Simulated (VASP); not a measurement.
## Nb4N: single point with PBE

The system is Nb4N, a slab with vacuum.

```
Nb N
1.0
     3.31112    0.00000    0.00000
     0.00000    3.31112    0.00000
     0.00000    0.00000   21.79930
Nb N
4 1
Cartesian
  1.6556 1.6556 4.0000
  0.0000 0.0000 5.6556
  1.6556 1.6556 7.2742
  0.0000 0.0000 8.7993
  1.6556 1.6556 10.2493
```

- Program: VASP 6.6.1
- Task: single point
- Functional: PBE
- Potentials or basis: VASP PAW PBE potentials, release 64 (Nb_sv, N)
- Cutoff: 520 eV
- k mesh: 8 × 8 × 1
- Occupations: gaussian, width 0.1 eV
- Spin: collinear spin, ferromagnetic start
- Starting moments: [0.0, 0.0, 0.0, 0.0, 3.0] μB

```json
{
  "Largest force": "5.697 eV/Å",
  "Net moment": "0.00 μB per cell",
  "Valence electrons inside the program's atomic spheres": "Nb 10.59, 10.69, 10.75, 10.46; N 3.32"
}
```

Forces on the atoms (eV/Å):
```
Nb   0.000  0.000  0.972
Nb   0.000  0.000 -1.000
Nb   0.000  0.000 -0.557
Nb   0.000  0.000  5.697
N    0.000  0.000 -5.111
```

Levels at points of the mesh, in eV from the Fermi level:
Spin up:
| k point | band 25 | band 26 | band 27 | band 28 | band 29 | band 30 | band 31 | band 32 | band 33 | band 34 |
| --- | --- | --- | --- | --- | --- | --- | --- | --- | --- | --- |
| (0.00, 0.00, 0.00) | -0.32 | -0.10 | 0.06 | 0.22 | 0.22 | 0.28 | 0.68 | 0.68 | 1.25 | 1.33 |
| (0.50, 0.00, 0.00) | -1.15 | -0.58 | -0.55 | -0.41 | 0.07 | 0.13 | 1.31 | 1.33 | 1.38 | 2.11 |
| (0.50, 0.50, 0.00) | -1.73 | -1.19 | -1.19 | 0.12 | 0.12 | 1.91 | 2.20 | 2.42 | 2.42 | 2.54 |
Spin down:
```
           k point  band 26  band 27  band 28  band 29  band 30  band 31  band 32  band 33
(0.00, 0.00, 0.00)    -0.10     0.05     0.22     0.22     0.28     0.68     0.68     1.25
(0.50, 0.00, 0.00)    -0.58    -0.55    -0.41     0.07     0.13     1.31     1.33     1.38
(0.50, 0.50, 0.00)    -1.19    -1.19     0.12     0.12     1.91     2.20     2.42     2.42
```

Run time: 9.2 min on 1 thread of Intel(R) Xeon(R) 6975P-C (Granite Rapids), on a shared host, peak memory 0.55 GiB.
